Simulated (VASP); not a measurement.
Wanted: the native input for a VASP 6.6.1 run.

* Task: single point
* Functional: PBE
* Potentials or basis: VASP PAW PBE potentials, release 64 (Al, N)
* Cutoff: 600 eV
* k mesh: 2 × 2 × 3
* Occupations: gaussian, width 0.01 eV
* Spin: no spin polarisation
* Dipole correction: no
* Further INCAR settings: ALGO = Normal; EDIFF = 1e-06; NBANDS = 46

The structure of AlN lies in POSCAR:

```
AlN
1.0
    6.2604124057      0.0000000596      0.0000000000
   -3.1302062507      5.4216761496      0.0000000000
    0.0000000000      0.0000000000      5.0180581700
Al N
8 8
Direct
    0.3333333333      0.1666666667      0.4992348500
    0.1666666667      0.3333333333      0.9992348500
    0.3333333333      0.6666666667      0.4992348500
    0.1666666667      0.8333333333      0.9992348500
    0.8333333333      0.1666666667      0.4992348500
    0.6666666667      0.3333333333      0.9992348500
    0.8333333333      0.6666666667      0.4992348500
    0.6666666667      0.8333333333      0.9992348500
    0.3333333333      0.1666666667      0.8807651500
    0.1666666667      0.3333333333      0.3807651500
    0.3333333333      0.6666666667      0.8807651500
    0.1666666667      0.8333333333      0.3807651500
    0.8333333333      0.1666666667      0.8807651500
    0.6666666667      0.3333333333      0.3807651500
    0.8333333333      0.6666666667      0.8807651500
    0.6666666667      0.8333333333      0.3807651500
```

One way to write it, as run:

INCAR

```
PREC = Accurate ; ENCUT = 600
EDIFF = 1E-6 ; ISMEAR = 0
SIGMA = 0.01 ; LREAL = F
LASPH = T ; NELM = 120
ALGO = Normal ; ISIF = 2
LWAVE = F ; LCHARG = T
GGA = PE ; LELF = T
LVHAR = T ; NBANDS = 46
GGA_COMPAT = F
```

KPOINTS

```
regular mesh
0
Gamma
  2 2 3
```

Potentials or basis: VASP PAW PBE potentials, release 64 (Al, N).

The run is started by

```bash
$ cat potpaw_PBE.64/Al/POTCAR potpaw_PBE.64/N/POTCAR > POTCAR
$ mpirun -np 1 vasp_std > vasp.out
```

It gave:

```
Pressure               : -0.4 GPa
Largest force          : 0.015 eV/Å
Band gap on the k mesh : 4.04 eV
```

Caveat: the k points lie up to 0.58 Å⁻¹ apart.

Wall time 74 s on 1 thread of Intel Xeon 8481C (shared host), peak memory 0.3 GiB.
